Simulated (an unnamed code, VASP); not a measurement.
**SiRu in VASP and in the unnamed code**

```
Ru Si
1.0
     2.91612    0.00000    0.00000
     0.00000    2.91612    0.00000
     0.00000    0.00000    2.91612
Ru Si
1 1
Direct
  0.00000 0.00000 0.00000
  0.50000 0.50000 0.50000
```

Alike in both runs: task single point; functional PBEsol; k mesh 6 × 6 × 6; occupations fermi-dirac, width 0.05 eV; no spin polarisation.

```csv
,VASP,unnamed code
version,VASP 6.6.1,unnamed code
potentials or method,"VASP PAW PBE potentials, release 64 (Ru_pv, Si), cutoff 500 eV",all-electron PAW datasets made for the crystal
```

The unnamed code gave:

- gap on the k mesh at the Fermi level (eV): none
- pressure (GPa): -1.2

**Question.** Estimate VASP's values.

**Answer.** gap on the k mesh at the Fermi level (eV): none; pressure (GPa): -1.0.

VASP's potentials were made for PBE, not for PBEsol. A gap of «none» marks a metal or a gap that the smearing closes. The unnamed code ran all-electron here, and VASP with PAW potentials.

Noted on the unnamed code's run: the k mesh is thin for a metal, which can move the energy by tens of meV per atom.

How long it took:

- unnamed code: 5.8 s of wall time on 2 threads of an Intel Xeon at 2.5 GHz (Skylake/Cascade Lake), started by `dft run input.yaml --threads 2 --pin off --max-ram 8192MiB --backend cpu --events-out ev --progress --plain --runs-dir out`.

Each time is that of a single run on a shared host, so it is rough. A time includes anything else that the run computed. The unnamed code was a development build. These times show the scale of the cost.
